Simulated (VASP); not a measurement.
# Cd2SO (P4/mmm) in VASP: a series of runs

Cd2SO is run at these levels: PBE; tasks: single point, relaxation of cell and atoms.

All numbers are computed with VASP 6.6.1; they aren't measurements. Logs are shortened: lines on timing, memory, paths and dates and some standing lists are left out, and cuts for length are marked.

## 1. The cell of the first run

The structure is tetragonal, space group P4/mmm (No. 123). The conventional cell has a = 3.138 Å, b = 3.138 Å, c = 6.584 Å, α = 90.00°, β = 90.00°, γ = 90.00°. Within 3.5 Å of Cd (site symmetry 4mm) lie 4 O at 2.63 Å and 5 Cd at 2.83 to 3.14 Å and 4 S at 2.91 Å. Within 3.8 Å of S (site symmetry 4/mmm) lie 8 Cd at 2.91 Å and 4 S at 3.14 Å and 2 O at 3.29 Å. Within 3.5 Å of O (site symmetry 4/mmm) lie 8 Cd at 2.63 Å and 4 O at 3.14 Å and 2 S at 3.29 Å.

The cell was generated, and may not be a known phase.

## 2. Single point, PBE

File INCAR:

```
PREC = Accurate
ENCUT = 600
EDIFF = 1E-6
ISMEAR = 0
SIGMA = 0.15
LREAL = False
LASPH = True
NELM = 120
ALGO = Normal
ISIF = 2
LWAVE = False
LCHARG = True
GGA = PE
LELF = True
LVHAR = True
NBANDS = 26
GGA_COMPAT = False
```

File KPOINTS:

```
Automatic mesh
0
Gamma
  5 5 2
```

File POSCAR:

```
Cd2SO
1.0
    3.1380188895      0.0000000000      0.0000000000
    0.0000000000      3.1380188895      0.0000000000
    0.0000000000      0.0000000000      6.5836163905
Cd S O
2 1 1
Direct
    0.5000000000      0.5000000000      0.2148209268
    0.5000000000      0.5000000000      0.7851790732
    0.0000000000      0.0000000000      0.5000000000
    0.0000000000      0.0000000000      0.0000000000
```

Potentials or basis: VASP PAW PBE potentials, release 64 (Cd, S, O).

Run with:

```console
$ cat potpaw_PBE.64/Cd/POTCAR potpaw_PBE.64/S/POTCAR potpaw_PBE.64/O/POTCAR > POTCAR
$ mpirun -np 1 vasp_std > vasp.out
```

OUTCAR:

```text
PREC = Accurate
   ENCUT = 600
   EDIFF = 1E-6
   ISMEAR = 0
   LREAL = False
   LASPH = True
   NELM = 120
   ISIF = 2
   GGA = PE

 ion  position               nearest neighbor table
   1  0.500  0.500  0.215-   4 2.63   4 2.63   4 2.63   4 2.63   2 2.83   3 2.91   3 2.91   3 2.91
                             3 2.91   2 3.76
   2  0.500  0.500  0.785-   4 2.63   4 2.63   4 2.63   4 2.63   1 2.83   3 2.91   3 2.91   3 2.91
                             3 2.91   1 3.76
   3  0.000  0.000  0.500-   1 2.91   2 2.91   1 2.91   2 2.91   1 2.91   2 2.91   1 2.91   2 2.91

   4  0.000  0.000  0.000-   1 2.63   2 2.63   1 2.63   2 2.63   1 2.63   2 2.63   1 2.63   2 2.63

  LATTYP: Found a simple tetragonal cell.
 ALAT       =     3.1380188895
 C/A-ratio  =     2.0980168133

  Lattice vectors:

 A1 = (   3.1380188895,   0.0000000000,   0.0000000000)
 A2 = (   0.0000000000,   3.1380188895,   0.0000000000)
 A3 = (   0.0000000000,   0.0000000000,   6.5836163905)

Analysis of symmetry for initial positions (statically):
=====================================================================
 Subroutine PRICEL returns:
 Original cell was already a primitive cell.

 Routine SETGRP: Setting up the symmetry group for a
 simple tetragonal supercell.

 Subroutine GETGRP returns: Found 16 space group operations
 (whereof 16 operations were pure point group operations)
 out of a pool of 16 trial point group operations.

The static configuration has the point symmetry D_4h.

Analysis of symmetry for dynamics (positions and initial velocities):
=====================================================================
 Subroutine PRICEL returns:
 Original cell was already a primitive cell.

 Routine SETGRP: Setting up the symmetry group for a
 simple tetragonal supercell.

 Subroutine GETGRP returns: Found 16 space group operations
 (whereof 16 operations were pure point group operations)
 out of a pool of 16 trial point group operations.

The dynamic configuration has the point symmetry D_4h.

 Subroutine INISYM returns: Found 16 space group operations
 (whereof 16 operations are pure point group operations),
 and found     1 'primitive' translations

----------------------------------------------------------------------------------------

                                     Primitive cell

  volume of cell :      64.8299

  direct lattice vectors                    reciprocal lattice vectors
     3.138018890  0.000000000  0.000000000     0.318672397  0.000000000  0.000000000
     0.000000000  3.138018890  0.000000000     0.000000000  0.318672397  0.000000000
     0.000000000  0.000000000  6.583616390     0.000000000  0.000000000  0.151892203

  length of vectors
     3.138018890  3.138018890  6.583616390     0.318672397  0.318672397  0.151892203

  position of ions in fractional coordinates (direct lattice)
     0.500000000  0.500000000  0.214820927
     0.500000000  0.500000000  0.785179073
     0.000000000  0.000000000  0.500000000
     0.000000000  0.000000000  0.000000000

  ion indices of the primitive-cell ions
   primitive index   ion index
                 1           1
                 2           2
                 3           3
                 4           4

----------------------------------------------------------------------------------------

 KPOINTS: Automatic mesh

Automatic generation of k-mesh.
 Grid dimensions read from file:
 generate k-points for:    5    5    2

 Generating k-lattice:

  Cartesian coordinates                     Fractional coordinates (reciprocal lattice)
     0.063734479  0.000000000  0.000000000     0.200000000  0.000000000  0.000000000
     0.000000000  0.063734479  0.000000000     0.000000000  0.200000000  0.000000000
     0.000000000  0.000000000  0.075946102     0.000000000  0.000000000  0.500000000

  Length of vectors
     0.063734479  0.063734479  0.075946102

  Shift w.r.t. Gamma in fractional coordinates (k-lattice)
     0.000000000  0.000000000  0.000000000

 Subroutine IBZKPT returns following result:
 ===========================================

 Found     12 irreducible k-points:

 Following reciprocal coordinates:
            Coordinates               Weight
  0.000000  0.000000  0.000000      1.000000
  0.200000  0.000000  0.000000      4.000000
  0.400000  0.000000  0.000000      4.000000
  0.200000  0.200000  0.000000      4.000000
  0.400000  0.200000  0.000000      8.000000
  0.400000  0.400000  0.000000      4.000000
  0.000000  0.000000  0.500000      1.000000
  0.200000  0.000000  0.500000      4.000000
  0.400000  0.000000  0.500000      4.000000
  0.200000  0.200000  0.500000      4.000000
  0.400000  0.200000  0.500000      8.000000
  0.400000  0.400000  0.500000      4.000000
   k-points           NKPTS =     12   k-points in BZ     NKDIM =     12   number of bands    NBANDS=     26
   number of dos      NEDOS =    301   number of ions     NIONS =      4
   total plane-waves  NPLWV =  42336
   dimension x,y,z NGX =    28 NGY =   28 NGZ =   54
   dimension x,y,z NGXF=    56 NGYF=   56 NGZF=  108
   ions per type =               2   1   1
   NGX,Y,Z   is equivalent  to a cutoff of  14.83, 14.83, 13.64 a.u.
   NGXF,Y,Z  is equivalent  to a cutoff of  29.67, 29.67, 27.27 a.u.
 SYSTEM =  unknown system
   PREC   = accura    normal or accurate (medium, high low for compatibility)
   ISTART =      0    job   : 0-new  1-cont  2-samecut
   ICHARG =      2    charge: 1-file 2-atom 10-const
   ISPIN  =      1    spin polarized calculation?
   LNONCOLLINEAR =      F non collinear calculations
   LSORBIT =      F    spin-orbit coupling
   LASPH  =      T    aspherical Exc in radial PAW
   ENCUT  =  600.0 eV  44.10 Ry    6.64 a.u.   6.27  6.27 13.15*2*pi/ulx,y,z
   NELM   =    120;   NELMIN=  2; NELMDL= -5     # of ELM steps
   EDIFF  = 0.1E-05   stopping-criterion for ELM
   LREAL  =      F    real-space projection
   EDIFFG = 0.1E-04   stopping-criterion for IOM
   NSW    =      0    number of steps for IOM
   IBRION =     -1    ionic relax: 0-MD 1-quasi-New 2-CG
   NFREE  =      0    steps in history (QN), initial steepest desc. (CG)
   ISIF   =      2    stress and relaxation
   ISYM   =      2    0-nonsym 1-usesym 2-fastsym
   POTIM  = 0.5000    time-step for ionic-motion
   TEBEG  =    0.0;   TEEND  =   0.0 temperature during run
   PSTRESS=    0.0 pullay stress
   NELECT =      36.0000    total number of electrons
   NUPDOWN=      -1.0000    fix difference up-down
   EMIN   =  10.00;   EMAX   =-10.00  energy-range for DOS
   EFERMI =   0.00;   METHOD = LEGACY
   ISMEAR =     0;   SIGMA  =   0.15  broadening in eV -4-tet -1-fermi 0-gaus
   EFERMI_NEDOS =   21; number of points for ismear=-14 and -15
   IALGO  =     38    algorithm
   IMIX   =      4    mixing-type and parameters
     AMIX     =   0.40;   BMIX     =  1.00
     AMIX_MAG =   1.60;   BMIX_MAG =  1.00
  volume/ion in A,a.u.               =      16.21       109.37
  Fermi-wavevector in a.u.,A,eV,Ry     =   1.345604  2.542822 24.635374  1.810649
  Thomas-Fermi vector in A             =   2.473503
   LORBIT       =      0    0 simple, 1 ext, 2 COOP (PROOUT), +10 PAW based schemes
   GGA     = PE    functional components
   LHFCALC =     F    Hartree Fock is set to
   AEXX    =    0.0000 exact exchange contribution
   IVDW    =     0    specifies the selected vdW correction
   LEPSILON=     F    determine dielectric tensor
   LRPA    =     F    only Hartree local field effects (RPA)
 non-spin polarized calculation
 Gauss-broadening in eV      SIGMA  =   0.15
  energy-cutoff  :      600.00
  volume of cell :       64.83
 maximum number of plane-waves:      2182
 NGX is ok and might be reduce to    28
   NGX = 13   NGY = 13   NGZ = 27

 number of electron      35.9999999 magnetization

 Free energy of the ion-electron system (eV)
  ---------------------------------------------------
  ext. energy  EPLUGINS =         0.00000000
  ---------------------------------------------------
  free energy    TOTEN  =       -11.41486091 eV

  energy without entropy =      -11.40310791  energy(sigma->0) =      -11.40898441

 E-fermi :   4.1319     XC(G=0): -11.2336

 val. band max:        3.9352368911   @ k =   0.2000   0.0000   0.0000
 cond. band min:       4.1437147243   @ k =   0.4000   0.0000   0.0000
 fundamental gap:      0.2084778332
 Fermi energy:         4.1318962059

 k-point     1 :       0.0000    0.0000    0.0000
  band No.  band energies     occupation
      1     -13.5126      2.00000
      2      -9.8357      2.00000
      3      -5.3686      2.00000
      4      -5.3155      2.00000
      5      -5.2104      2.00000
      6      -5.0528      2.00000
[... 18 lines left out ...]
     25      13.3656      0.00000
     26      15.7813      0.00000

 k-point     2 :       0.2000    0.0000    0.0000
  band No.  band energies     occupation
      1     -13.3877      2.00000
      2      -9.5279      2.00000
      3      -5.3335      2.00000
      4      -5.1587      2.00000
      5      -5.1069      2.00000
      6      -4.7336      2.00000
[... 18 lines left out ...]
     25      14.1654      0.00000
     26      14.3282      0.00000

 k-point     3 :       0.4000    0.0000    0.0000
  band No.  band energies     occupation
      1     -13.1777      2.00000
      2      -8.8932      2.00000
      3      -5.2905      2.00000
      4      -5.0882      2.00000
      5      -4.9891      2.00000
      6      -4.7502      2.00000
[... 18 lines left out ...]
     25      13.6325      0.00000
     26      13.7371      0.00000

 k-point     4 :       0.2000    0.2000    0.0000
  band No.  band energies     occupation
      1     -13.2761      2.00000
      2      -9.2112      2.00000
      3      -5.2613      2.00000
      4      -5.0081      2.00000
      5      -4.9601      2.00000
      6      -4.8667      2.00000
[... 18 lines left out ...]
     25      13.4964      0.00000
     26      14.4298      0.00000

 k-point     5 :       0.4000    0.2000    0.0000
  band No.  band energies     occupation
      1     -13.0874      2.00000
      2      -8.5786      2.00000
      3      -5.2146      2.00000
      4      -4.9988      2.00000
      5      -4.8707      2.00000
      6      -4.7848      2.00000
[... 18 lines left out ...]
     25      13.9597      0.00000
     26      14.3650      0.00000

 k-point     6 :       0.4000    0.4000    0.0000
  band No.  band energies     occupation
      1     -12.9349      2.00000
      2      -7.9353      2.00000
      3      -5.3426      2.00000
      4      -5.2333      2.00000
      5      -5.1120      2.00000
      6      -5.0978      2.00000
[... 18 lines left out ...]
     25      10.8024      0.00000
     26      14.4783      0.00000

 k-point     7 :       0.0000    0.0000    0.5000
  band No.  band energies     occupation
      1     -13.4986      2.00000
      2      -9.9021      2.00000
      3      -5.3008      2.00000
      4      -5.2981      2.00000
      5      -5.2283      2.00000
      6      -4.9495      2.00000
[... 18 lines left out ...]
     25      13.6243      0.00000
     26      15.5787      0.00000

 k-point     8 :       0.2000    0.0000    0.5000
  band No.  band energies     occupation
      1     -13.3789      2.00000
      2      -9.5652      2.00000
      3      -5.2796      2.00000
      4      -5.1212      2.00000
      5      -5.0975      2.00000
      6      -4.8270      2.00000
[... 18 lines left out ...]
     25      13.9795      0.00000
     26      14.0987      0.00000

 k-point     9 :       0.4000    0.0000    0.5000
  band No.  band energies     occupation
      1     -13.1754      2.00000
      2      -8.8934      2.00000
      3      -5.2276      2.00000
      4      -5.0233      2.00000
      5      -4.9713      2.00000
      6      -4.8524      2.00000
[... 18 lines left out ...]
     25      14.3039      0.00000
     26      14.7363      0.00000

 k-point    10 :       0.2000    0.2000    0.5000
  band No.  band energies     occupation
      1     -13.2699      2.00000
      2      -9.2384      2.00000
      3      -5.1470      2.00000
      4      -4.9986      2.00000
      5      -4.9122      2.00000
      6      -4.8312      2.00000
[... 18 lines left out ...]
     25      13.1161      0.00000
     26      14.6168      0.00000

 k-point    11 :       0.4000    0.2000    0.5000
  band No.  band energies     occupation
      1     -13.0847      2.00000
      2      -8.5875      2.00000
      3      -5.1431      2.00000
      4      -5.0482      2.00000
      5      -4.8793      2.00000
      6      -4.8318      2.00000
[... 18 lines left out ...]
     25      13.1258      0.00000
     26      14.6837      0.00000

 k-point    12 :       0.4000    0.4000    0.5000
  band No.  band energies     occupation
      1     -12.9312      2.00000
      2      -7.9836      2.00000
      3      -5.2196      2.00000
      4      -5.1670      2.00000
      5      -4.9798      2.00000
      6      -4.9313      2.00000
[... 18 lines left out ...]
     25      11.8323      0.00000
     26      14.3305      0.00000

------------------------ aborting loop because EDIFF is reached ----------------------------------------

  FORCE on cell =-STRESS in cart. coord.  units (eV):
  Direction    XX          YY          ZZ          XY          YZ          ZX
  --------------------------------------------------------------------------------------
  -------------------------------------------------------------------------------------
  Total        0.0899288      0.0899288      0.2685070      0.0000000      0.0000000     -0.0000000
  in kB        2.2224588      2.2224588      6.6357579      0.0000000      0.0000000     -0.0000000
  external PRESSURE =       3.6935585 kB  Pullay stress =       0.0000000 kB

 VOLUME and BASIS-vectors are now :
 -----------------------------------------------------------------------------
  energy-cutoff  :      600.00
  volume of cell :       64.83
      direct lattice vectors                 reciprocal lattice vectors
     3.138018890  0.000000000  0.000000000     0.318672397  0.000000000  0.000000000
     0.000000000  3.138018890  0.000000000     0.000000000  0.318672397  0.000000000
     0.000000000  0.000000000  6.583616390     0.000000000  0.000000000  0.151892203

 POSITION                                       TOTAL-FORCE (eV/Angst)
 -----------------------------------------------------------------------------------
      1.56901      1.56901      1.41430        -0.000000     -0.000000      0.022347
      1.56901      1.56901      5.16932         0.000000      0.000000     -0.022347
      0.00000      0.00000      3.29181        -0.000000     -0.000000      0.000000
      0.00000      0.00000      0.00000        -0.000000     -0.000000      0.000000
 -----------------------------------------------------------------------------------
    total drift:                                0.000000      0.000000      0.000000

  FREE ENERGIE OF THE ION-ELECTRON SYSTEM (eV)
  ---------------------------------------------------
  free  energy   TOTEN  =       -11.4148609130 eV

  energy  without entropy=      -11.4031079075  energy(sigma->0) =      -11.40898441
```

Wall time 30 s (1 thread of Intel Xeon (Emerald Rapids), shared host); peak memory 0.2 GiB.

What came out:

```
Free energy            : -11.4149 eV
Pressure               : 0.4 GPa
Largest force          : 0.022 eV/Å
Band gap on the k mesh : zero (bands 18 and 19 overlap by 0.57 eV)
```

Forces in eV/Å, atoms in the order of the input:
```
Cd   0.000  0.000  0.022
Cd   0.000  0.000 -0.022
S    0.000  0.000  0.000
O    0.000  0.000  0.000
```

Stress tensor (GPa, compression positive):
```
0.22 0.00 0.00
0.00 0.22 0.00
0.00 0.00 0.66
```

Caveat: the k points lie up to 0.48 Å⁻¹ apart, too coarse for converged energies and pressures of a metal; semilocal functionals underestimate gaps, and a narrow one can read as zero.

## 3. Relaxation of cell and atoms, PBE

This run uses another cell than the first one, of 16.33 Å³/atom.

File INCAR:

```
SYSTEM = Cd2SO
PREC     = Accurate       ! precision mode
ENCUT    = 600            ! plane-wave cutoff, eV
EDIFF    = 1E-7           ! SCF threshold, eV
ISMEAR   = 0              ! smearing method
SIGMA    = 0.15           ! smearing width, eV
LREAL    = .FALSE.        ! projectors in reciprocal space
LASPH    = .TRUE.         ! aspherical terms in the spheres
NELM     = 120            ! most SCF steps
ALGO     = Normal         ! electronic algorithm
ISIF     = 3              ! what is computed and relaxed
LWAVE    = .FALSE.        ! write WAVECAR
LCHARG   = .FALSE.        ! write CHGCAR
GGA      = PE             ! functional
IBRION   = 2              ! ionic algorithm
NSW      = 36             ! ionic steps
EDIFFG   = -0.08          ! ionic threshold
GGA_COMPAT= .FALSE.      
NELMIN   = 4
```

File KPOINTS:

```
Automatic mesh
0
G
  4 4 3
  0 0 0
```

File POSCAR:

```
Cd2SO
1.0
    3.6476909200      0.0000000000      0.0000000000
    0.0000000000      3.6476909200      0.0000000000
    0.0000000000      0.0000000000      4.9079447100
Cd S O
2 1 1
Direct
    0.0000000000      0.0000000000      0.0000000000
    0.5000000000      0.5000000000      0.5000000000
    0.0000000000      0.0000000000      0.5000000000
    0.5000000000      0.5000000000      0.0000000000
```

Potentials or basis: VASP PAW PBE potentials, release 64 (Cd, S, O).

Run with:

```console
$ cat potpaw_PBE.64/Cd/POTCAR potpaw_PBE.64/S/POTCAR potpaw_PBE.64/O/POTCAR > POTCAR
$ mpirun -np 1 vasp_std > vasp.out
```

Run time: 2.1 min. Hardware: 1 thread of Intel Xeon 8481C, shared host; peak memory 0.2 GiB.

Results (log left out):

* Free energy: -12.9122 eV
* Relaxed volume: 17.46 Å³/atom
* Relaxed cell: a = 3.717 Å, b = 3.717 Å, c = 5.055 Å, α = 90.00°, β = 90.00°, γ = 90.00°
* Space group after relaxing (to 0.1 Å): P4/mmm (No. 123)
* Energy gained by relaxing: 23.9 meV/atom
* Ionic steps: 3
* Pressure after relaxing: -0.1 GPa
* Band gap on the k mesh: 0.19 eV (least direct gap 0.80 eV)

Stress tensor (GPa, compression positive):
```
-0.38  0.00  0.00
 0.00 -0.38  0.00
 0.00  0.00  0.51
```

Step by step:
```
step  energy change (eV)  largest force (eV/Å)  pressure (GPa)  volume (Å³)
   1              0.0000                0.0000            6.90        65.30
   2             -0.0751                0.0000           -2.73        72.17
   3             -0.0957                0.0000           -0.08        69.83
```

Final structure:
```
CELL_PARAMETERS angstrom
3.71672 0.00000 0.00000
0.00000 3.71672 0.00000
0.00000 0.00000 5.05487
ATOMIC_POSITIONS crystal
Cd 0.00000 0.00000 0.00000
Cd 0.50000 0.50000 0.50000
S 0.00000 0.00000 0.50000
O 0.50000 0.50000 0.00000
```

Levels at points of the mesh, in eV from the valence-band top:
```
           k point  band 14  band 15  band 16  band 17  band 18  band 19  band 20  band 21  band 22
(0.00, 0.00, 0.00)    -2.19    -2.19    -0.82    -0.61    -0.61     0.19     1.46     6.93     8.98
(0.50, 0.00, 0.00)    -2.76    -2.51    -1.57    -0.21    -0.17     3.90     5.00     5.52     6.41
(0.50, 0.50, 0.00)    -4.36    -2.73    -1.47    -1.45    -1.45     0.54     2.15     7.58     7.58
```

Caveat: the k points lie up to 0.42 Å⁻¹ apart in the final cell; semilocal functionals underestimate gaps, and a narrow one can read as zero.

[end of part 1 of 2]

The gap in the log of VASP goes by the Fermi energy; the results here count the filled bands.